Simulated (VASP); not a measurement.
A run of VASP 6.6.1:

INCAR

```
SYSTEM = Li
PREC = Accurate ; ENCUT = 750
EDIFF = 1E-6 ; ISMEAR = 1
SIGMA = 0.3 ; LREAL = .False.
LASPH = .True. ; NELM = 120
ALGO = Normal ; ISIF = 2
LWAVE = .False. ; LCHARG = .False.
GGA = PS ; IVDW = 13
NBANDS = 10 ; GGA_COMPAT = .False.
```

KPOINTS

```
Automatic mesh
0
Gamma
  8 8 5
  0 0 0
```

Contents of POSCAR:

```
Li
1.0
    3.2214600000      0.0000000000      0.0000000000
   -1.6107300000      2.7898700000      0.0000000000
    0.0000000000      0.0000000000      5.0759700000
Li
2
Direct
    0.6666666667      0.3333333333      0.3544900000
    0.3333333333      0.6666666667      0.6455100000
```

Potentials or basis: VASP PAW PBE potentials, release 64 (Li_sv).

Launch:

```bash
$ cat potpaw_PBE.64/Li_sv/POTCAR > POTCAR
$ mpirun -np 1 vasp_std > vasp.out
```

Hardware: 1 thread of Intel(R) Xeon(R) Platinum 8259CL CPU @ 2.50GHz (Skylake/Cascade Lake), with other jobs on the host.

**Question.** Estimate the wall time of this run.

**Answer.** Run time: 25 s on 1 thread of Intel(R) Xeon(R) Platinum 8259CL CPU @ 2.50GHz (Skylake/Cascade Lake), on a shared host, peak memory 0.19 GiB. Counts: scf iterations 11, k points 40.
